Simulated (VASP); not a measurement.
CuAt, 4 atoms in the cell. Symmetry: P6_3mc, No. 186, hexagonal system. Conventional cell: a = 4.619 Å, b = 4.619 Å, c = 7.598 Å, α = 90.00°, β = 90.00°, γ = 120.00°. Cu (site symmetry 3m) has 4 At at 2.81 to 2.93 Å within 3.7 Å. Within 3.7 Å of At (site symmetry 3m) lie 4 Cu at 2.81 to 2.93 Å. 

```yaml
Program: VASP 6.6.1
Task: single point
Functional: PBEsol
Potentials_or_basis: VASP PAW PBE potentials, release 64 (Cu, At)
Cutoff: 520 eV
k_mesh: 6 × 6 × 4
Occupations: gaussian, width 0.05 eV
Spin: no spin polarisation
Dipole_correction: no
Further_INCAR_settings: ALGO = Fast; EDIFF = 1e-06; NBANDS = 26
```

Potentials or basis: VASP PAW PBE potentials, release 64 (Cu, At).

Command:

```bash
$ cat potpaw_PBE.64/Cu/POTCAR potpaw_PBE.64/At/POTCAR > POTCAR
$ mpirun -np 1 vasp_std > vasp.out
```

Hardware: 1 thread of Intel(R) Xeon(R) Platinum 8488C (Sapphire Rapids), with other jobs on the host.

Task: How long does it take, and how much memory?

Result: It took 85 s on 1 thread of Intel(R) Xeon(R) Platinum 8488C (Sapphire Rapids), on a shared host, peak memory 0.29 GiB. Counts: scf iterations 16, k points 21.
